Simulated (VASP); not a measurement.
## CaO: single point with r2SCAN

CaO:

```
CELL_PARAMETERS angstrom
0.00000 2.58895 2.58895
2.58895 0.00000 2.58895
2.58895 2.58895 0.00000
ATOMIC_POSITIONS crystal
Ca 0.00000 0.00000 0.00000
O 0.25000 0.25000 0.25000
```

- Program: VASP 6.6.1
- Task: single point
- Functional: r2SCAN
- Potentials or basis: VASP PAW PBE potentials, release 64 (Ca_sv, O_h)
- Cutoff: 1480 eV
- k mesh: 8 × 8 × 8
- Occupations: gaussian, width 0.05 eV
- Spin: no spin polarisation
- Dipole correction: no
- Further INCAR settings: ALGO = Normal; EDIFF = 1e-06; NBANDS = 15

The pressure is 2.6 GPa and the band gap on the k mesh is 3.81 eV (least direct gap 4.47 eV).

Levels at points of the mesh, in eV from the valence-band top:
| k point | band 6 | band 7 | band 8 | band 9 | band 10 | band 11 |
| --- | --- | --- | --- | --- | --- | --- |
| (0.00, 0.00, 0.00) | -0.67 | -0.67 | -0.67 | 3.81 | 8.74 | 8.74 |
| (0.50, 0.00, 0.00) | -1.00 | -0.39 | -0.39 | 6.65 | 8.62 | 8.62 |
| (0.50, 0.50, 0.00) | -1.47 | 0.00 | 0.00 | 5.38 | 7.28 | 9.86 |

Run time: 5.4 min on 1 thread of AMD EPYC 7R13 Processor (Zen 3), with other jobs on the host, peak memory 0.38 GiB.

Caveat: the PAW data sets were made with another functional, which shifts forces and pressure a little. A k mesh can miss the band edges.
